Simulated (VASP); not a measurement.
# Rh (P6_3/mmc) in VASP: notebook

The runs below take Rh through single point, with PBE.

Everything below comes from runs of VASP 6.6.1. Logs are shortened: lines on timing, memory, paths and dates and some standing lists are left out, and cuts for length are marked.

## 1. The cell of the first run

The structure is hexagonal, space group P6_3/mmc (No. 194). Conventional cell: a = 2.879 Å, b = 2.879 Å, c = 4.634 Å, α = 90.00°, β = 90.00°, γ = 120.00°. Rh (site symmetry -6m2) has 12 Rh at 2.85 to 2.88 Å within 3.8 Å.

This isn't the form of Rh at room conditions, which is fcc.

## 2. Single point, PBE, collinear spin, ferromagnetic start (16.64 Å³/atom)

File INCAR:

```
SYSTEM = Rh
PREC = Accurate
ENCUT = 500
EDIFF = 1E-6
ISMEAR = 0
SIGMA = 0.15
LREAL = .False.
LASPH = .True.
NELM = 200
ALGO = Normal
ISIF = 2
LWAVE = .False.
LCHARG = .False.
ISPIN = 2
MAGMOM = 1 1
LORBIT = 11
NUPDOWN = 2.0
LMAXMIX = 4
GGA = PE
NBANDS = 26
GGA_COMPAT = .False.
```

File KPOINTS:

```
regular mesh
0
Gamma
  21 21 12
  0 0 0
```

File POSCAR:

```
Rh
1.0
    2.8794130266      0.0000000000      0.0000000000
   -1.4397065133      2.4936448290      0.0000000000
    0.0000000000      0.0000000000      4.6338326521
Rh
2
Direct
    0.6666666667      0.3333333333      0.7500000000
    0.3333333333      0.6666666667      0.2500000000
```

Potentials or basis: VASP PAW PBE potentials, release 64 (Rh_pv).

Started as:

```console
> cat potpaw_PBE.64/Rh_pv/POTCAR > POTCAR
> mpirun -np 1 vasp_std > vasp.out
```

OUTCAR:

```text
SYSTEM = Rh
   PREC = Accurate
   ENCUT = 500
   EDIFF = 1E-6
   ISMEAR = 0
   LREAL = .False.
   LASPH = .True.
   NELM = 200
   ISIF = 2
   ISPIN = 2
   LORBIT = 11
   NUPDOWN = 2.0
   GGA = PE

 ion  position               nearest neighbor table
   1  0.667  0.333  0.750-   2 2.85   2 2.85   2 2.85   2 2.85   2 2.85   2 2.85
   2  0.333  0.667  0.250-   1 2.85   1 2.85   1 2.85   1 2.85   1 2.85   1 2.85

  LATTYP: Found a hexagonal cell.
 ALAT       =     2.8794130266
 C/A-ratio  =     1.6092976622

  Lattice vectors:

 A1 = (   2.8794130266,   0.0000000000,   0.0000000000)
 A2 = (  -1.4397065133,   2.4936448290,   0.0000000000)
 A3 = (   0.0000000000,   0.0000000000,   4.6338326521)

Analysis of symmetry for initial positions (statically):
=====================================================================
 Subroutine PRICEL returns:
 Original cell was already a primitive cell.

 Routine SETGRP: Setting up the symmetry group for a
 hexagonal supercell.

 Subroutine GETGRP returns: Found 24 space group operations
 (whereof 12 operations were pure point group operations)
 out of a pool of 24 trial point group operations.

The static configuration has the point symmetry D_3d.
 The point group associated with its full space group is D_6h.

Analysis of symmetry for dynamics (positions and initial velocities):
=====================================================================
 Subroutine PRICEL returns:
 Original cell was already a primitive cell.

 Routine SETGRP: Setting up the symmetry group for a
 hexagonal supercell.

 Subroutine GETGRP returns: Found 24 space group operations
 (whereof 12 operations were pure point group operations)
 out of a pool of 24 trial point group operations.

The dynamic configuration has the point symmetry D_3d.
 The point group associated with its full space group is D_6h.

Analysis of structural, dynamic, and magnetic symmetry:
=====================================================================
 Subroutine PRICEL returns:
 Original cell was already a primitive cell.

 Routine SETGRP: Setting up the symmetry group for a
 hexagonal supercell.

 Subroutine GETGRP returns: Found 24 space group operations
 (whereof 12 operations were pure point group operations)
 out of a pool of 24 trial point group operations.

The overall configuration has the point symmetry D_3d.
 The point group associated with its full space group is D_6h.

 Subroutine INISYM returns: Found 24 space group operations
 (whereof 12 operations are pure point group operations),
 and found     1 'primitive' translations

[... 112 lines left out ...]
   IMIX   =      4    mixing-type and parameters
     AMIX     =   0.40;   BMIX     =  1.00
     AMIX_MAG =   1.60;   BMIX_MAG =  1.00
  volume/ion in A,a.u.               =      16.64       112.27
  Fermi-wavevector in a.u.,A,eV,Ry     =   1.581572  2.988738 34.033202  2.501370
  Thomas-Fermi vector in A             =   2.681627
   LORBIT       =     11    0 simple, 1 ext, 2 COOP (PROOUT), +10 PAW based schemes
   GGA     = PE    functional components
   LHFCALC =     F    Hartree Fock is set to
   AEXX    =    0.0000 exact exchange contribution
   IVDW    =     0    specifies the selected vdW correction
   LEPSILON=     F    determine dielectric tensor
   LRPA    =     F    only Hartree local field effects (RPA)
 spin polarized calculation
 Gauss-broadening in eV      SIGMA  =   0.15
  energy-cutoff  :      500.00
  volume of cell :       33.27
 maximum number of plane-waves:       860
 NGX is ok and might be reduce to    24

 number of electron      30.0000015 magnetization       2.0000001

 Free energy of the ion-electron system (eV)
  ---------------------------------------------------
  ext. energy  EPLUGINS =         0.00000000
  ---------------------------------------------------
  free energy    TOTEN  =       -13.89064293 eV

  energy without entropy =      -13.84351176  energy(sigma->0) =      -13.86707735

 E-fermi :   8.6186     XC(G=0): -12.8258

 val. band max:        8.7986991458   @ k =   0.3333   0.2381   0.4167
 cond. band min:       8.6198204647   @ k =   0.1429   0.1429   0.0000
 fundamental gap:     -0.1788786811
 Fermi energy:         8.8019641149

 spin component 1

 k-point     1 :       0.0000    0.0000    0.0000
  band No.  band energies     occupation
      1     -38.0389      1.00000
      2     -37.7145      1.00000
      3     -37.7145      1.00000
      4     -37.6569      1.00000
      5     -37.6568      1.00000
      6     -37.6568      1.00000
[... 685 lines left out ...]
     25      28.8912      0.00000
     26      29.3268      0.00000

 [... further k-points ...]

 spin component 2

 k-point     1 :       0.0000    0.0000    0.0000
  band No.  band energies     occupation
      1     -37.2126      1.00000
      2     -36.8912      1.00000
      3     -36.8912      1.00000
      4     -36.8322      1.00000
      5     -36.8322      1.00000
      6     -36.8197      1.00000
[... 685 lines left out ...]
     25      29.0329      0.00000
     26      30.4557      0.00000

 [... further k-points ...]
[... 5 lines left out ...]
  --------------------------------------------------------------------------------------
  -------------------------------------------------------------------------------------
  Total       -4.7702872     -4.7702872     -4.9514757     -0.0000000     -0.0000000     -0.0000000
  in kB     -229.7080412   -229.7080412   -238.4329805     -0.0000000     -0.0000000     -0.0000000
  external PRESSURE =    -232.6163543 kB  Pullay stress =       0.0000000 kB

 VOLUME and BASIS-vectors are now :
 -----------------------------------------------------------------------------
  energy-cutoff  :      500.00
  volume of cell :       33.27
      direct lattice vectors                 reciprocal lattice vectors
     2.879413027  0.000000000  0.000000000     0.347293004  0.200509709  0.000000000
    -1.439706513  2.493644829  0.000000000     0.000000000  0.401019419  0.000000000
     0.000000000  0.000000000  4.633832652     0.000000000  0.000000000  0.215804082

 POSITION                                       TOTAL-FORCE (eV/Angst)
 -----------------------------------------------------------------------------------
      1.43971      0.83121      3.47537        -0.000000      0.000000      0.000000
     -0.00000      1.66243      1.15846         0.000000     -0.000000      0.000000
 -----------------------------------------------------------------------------------
    total drift:                                0.000000     -0.000000      0.000000

  FREE ENERGIE OF THE ION-ELECTRON SYSTEM (eV)
  ---------------------------------------------------
  free  energy   TOTEN  =       -13.8906429315 eV

  energy  without entropy=      -13.8435117628  energy(sigma->0) =      -13.86707735

 total charge

# of ion       s       p       d       tot
------------------------------------------
    1        0.339   6.194   6.985  13.518
    2        0.339   6.194   6.985  13.518
--------------------------------------------------
tot          0.678  12.388  13.970  27.036

 magnetization (x)

# of ion       s       p       d       tot
------------------------------------------
    1       -0.003  -0.006   1.021   1.012
    2       -0.003  -0.006   1.021   1.012
--------------------------------------------------
tot         -0.006  -0.011   2.043   2.025
```

It took 4.4 min on 1 thread of Intel Xeon Platinum 8259CL at 2.50GHz (Skylake/Cascade Lake), shared host; peak memory 0.44 GiB.

What came out:

```
Free energy                                           : -13.8906 eV
Pressure                                              : -23.3 GPa
Net moment                                            : 2.00 μB per cell
Site moments                                          : Rh +1.01 μB
Valence electrons inside the program's atomic spheres : Rh 13.52
```

Stress tensor (GPa, compression positive):
```
-22.97   0.00   0.00
  0.00 -22.97   0.00
  0.00   0.00 -23.84
```

Caveat: the cell stands under tension; the total moment is fixed, so each spin has its own Fermi level and the state may be an excited one.

## 3. Single point, PBE, collinear spin, ferromagnetic start (14.94 Å³/atom)

This run uses another cell than the first one, of 14.94 Å³/atom.

File INCAR:

```
PREC     = Accurate       # precision mode
ENCUT    = 500            # plane-wave cutoff, eV
EDIFF    = 1E-6           # SCF threshold, eV
ISMEAR   = 0              # smearing method
SIGMA    = 0.15           # smearing width, eV
LREAL    = F              # projectors in reciprocal space
LASPH    = T              # aspherical terms in the spheres
NELM     = 200            # most SCF steps
ALGO     = Normal         # electronic algorithm
ISIF     = 2              # what is computed and relaxed
LWAVE    = F              # write WAVECAR
LCHARG   = F              # write CHGCAR
ISPIN    = 2              # spin polarisation
MAGMOM   = 0.875 0.875    # initial moments
LORBIT   = 11             # projections on sites
NUPDOWN  = 1.75           # fixed moment
LMAXMIX  = 4              # l up to which the mixer works
GGA      = PE             # functional
NBANDS   = 26             # bands
GGA_COMPAT= F
```

File KPOINTS:

```
regular mesh
0
Gamma
  21 21 12
```

File POSCAR:

```
Rh
1.0
    2.7782838484      0.0000000000      0.0000000000
   -1.3891419242      2.4060643917      0.0000000000
    0.0000000000      0.0000000000      4.4710857021
Rh
2
Direct
    0.6666666667      0.3333333333      0.7500000000
    0.3333333333      0.6666666667      0.2500000000
```

Potentials or basis: VASP PAW PBE potentials, release 64 (Rh_pv).

Started as:

```console
> cat potpaw_PBE.64/Rh_pv/POTCAR > POTCAR
> mpirun -np 1 vasp_std > vasp.out
```

OUTCAR:

```text
PREC = Accurate
   ENCUT = 500
   EDIFF = 1E-6
   ISMEAR = 0
   LREAL = F
   LASPH = T
   NELM = 200
   ISIF = 2
   ISPIN = 2
   LORBIT = 11
   NUPDOWN = 1.75
   GGA = PE

 ion  position               nearest neighbor table
   1  0.667  0.333  0.750-   2 2.75   2 2.75   2 2.75   2 2.75   2 2.75   2 2.75
   2  0.333  0.667  0.250-   1 2.75   1 2.75   1 2.75   1 2.75   1 2.75   1 2.75

  LATTYP: Found a hexagonal cell.
 ALAT       =     2.7782838484
 C/A-ratio  =     1.6092976622

  Lattice vectors:

 A1 = (   2.7782838484,   0.0000000000,   0.0000000000)
 A2 = (  -1.3891419242,   2.4060643917,   0.0000000000)
 A3 = (   0.0000000000,   0.0000000000,   4.4710857021)

Analysis of symmetry for initial positions (statically):
=====================================================================
 Subroutine PRICEL returns:
 Original cell was already a primitive cell.

 Routine SETGRP: Setting up the symmetry group for a
 hexagonal supercell.

 Subroutine GETGRP returns: Found 24 space group operations
 (whereof 12 operations were pure point group operations)
 out of a pool of 24 trial point group operations.

The static configuration has the point symmetry D_3d.
 The point group associated with its full space group is D_6h.

Analysis of symmetry for dynamics (positions and initial velocities):
=====================================================================
 Subroutine PRICEL returns:
 Original cell was already a primitive cell.

 Routine SETGRP: Setting up the symmetry group for a
 hexagonal supercell.

 Subroutine GETGRP returns: Found 24 space group operations
 (whereof 12 operations were pure point group operations)
 out of a pool of 24 trial point group operations.

The dynamic configuration has the point symmetry D_3d.
 The point group associated with its full space group is D_6h.

Analysis of structural, dynamic, and magnetic symmetry:
[... 145 lines left out ...]
  energy-cutoff  :      500.00
  volume of cell :       29.89
 maximum number of plane-waves:       780
   NGX = 11   NGY = 11   NGZ = 17

 number of electron      29.9999993 magnetization       1.7500000

 Free energy of the ion-electron system (eV)
  ---------------------------------------------------
  ext. energy  EPLUGINS =         0.00000000
  ---------------------------------------------------
  free energy    TOTEN  =       -14.27768557 eV

  energy without entropy =      -14.23573674  energy(sigma->0) =      -14.25671115

 E-fermi :  10.2785     XC(G=0): -13.4913

 val. band max:       10.5824437032   @ k =   0.3333   0.1429   0.0000
 cond. band min:      10.2807583948   @ k =   0.2857   0.2381   0.0833
 fundamental gap:     -0.3016853084
 Fermi energy:        10.5828542795

 spin component 1

 k-point     1 :       0.0000    0.0000    0.0000
  band No.  band energies     occupation
      1     -36.6523      1.00000
      2     -36.1722      1.00000
      3     -36.1722      1.00000
      4     -36.0898      1.00000
      5     -36.0890      1.00000
      6     -36.0890      1.00000
[... 685 lines left out ...]
     25      30.7751      0.00000
     26      31.0287      0.00000

 [... further k-points ...]

 spin component 2

 k-point     1 :       0.0000    0.0000    0.0000
  band No.  band energies     occupation
      1     -35.9258      1.00000
      2     -35.4518      1.00000
      3     -35.4518      1.00000
      4     -35.3673      1.00000
      5     -35.3673      1.00000
      6     -35.3504      1.00000
[... 685 lines left out ...]
     25      31.7338      0.00000
     26      31.9081      0.00000

 [... further k-points ...]
[... 5 lines left out ...]
  --------------------------------------------------------------------------------------
  -------------------------------------------------------------------------------------
  Total       -1.6108176     -1.6108176     -1.6428003     -0.0000000      0.0000000     -0.0000000
  in kB      -86.3495508    -86.3495508    -88.0640179     -0.0000000      0.0000000     -0.0000000
  external PRESSURE =     -86.9210398 kB  Pullay stress =       0.0000000 kB

 VOLUME and BASIS-vectors are now :
 -----------------------------------------------------------------------------
  energy-cutoff  :      500.00
  volume of cell :       29.89
      direct lattice vectors                 reciprocal lattice vectors
     2.778283848  0.000000000  0.000000000     0.359934425  0.207808237  0.000000000
    -1.389141924  2.406064392  0.000000000     0.000000000  0.415616475  0.000000000
     0.000000000  0.000000000  4.471085702     0.000000000  0.000000000  0.223659323

 POSITION                                       TOTAL-FORCE (eV/Angst)
 -----------------------------------------------------------------------------------
      1.38914      0.80202      3.35331        -0.000000      0.000000      0.000000
     -0.00000      1.60404      1.11777         0.000000     -0.000000      0.000000
 -----------------------------------------------------------------------------------
    total drift:                               -0.000000      0.000000     -0.000000

  FREE ENERGIE OF THE ION-ELECTRON SYSTEM (eV)
  ---------------------------------------------------
  free  energy   TOTEN  =       -14.2776855651 eV

  energy  without entropy=      -14.2357367430  energy(sigma->0) =      -14.25671115

 total charge

# of ion       s       p       d       tot
------------------------------------------
    1        0.377   6.249   7.029  13.655
    2        0.377   6.249   7.029  13.655
--------------------------------------------------
tot          0.753  12.498  14.058  27.309

 magnetization (x)

# of ion       s       p       d       tot
------------------------------------------
    1       -0.002  -0.003   0.884   0.879
    2       -0.002  -0.003   0.884   0.879
--------------------------------------------------
tot         -0.004  -0.007   1.768   1.757
```

stdout:

```text
POSCAR found type information on POSCAR Rh
 POSCAR found :  1 types and       2 ions
 scaLAPACK will be used
 LDA part: xc-table for (Slater+PW92), standard interpolation
 POSCAR, INCAR and KPOINTS ok, starting setup
 FFT: planning ... GRIDC
 FFT: planning ... GRID_SOFT
 FFT: planning ... GRID
 WAVECAR not read
 entering main loop
```

It took 7.3 min on 1 thread of Oxide Virtual Turin-like, shared host; peak memory 0.37 GiB.

What came out:

| Quantity | Value |
| --- | --- |
| Free energy | -14.2777 eV |
| Pressure | -8.7 GPa |
| Net moment | 1.75 μB per cell |
| Site moments | Rh +0.88 μB |
| Valence electrons inside the program's atomic spheres | Rh 13.65 |

Caveat: the cell stands under tension; the total moment is fixed, so each spin has its own Fermi level and the state may be an excited one.

(Part 1 of 2 ends here.)
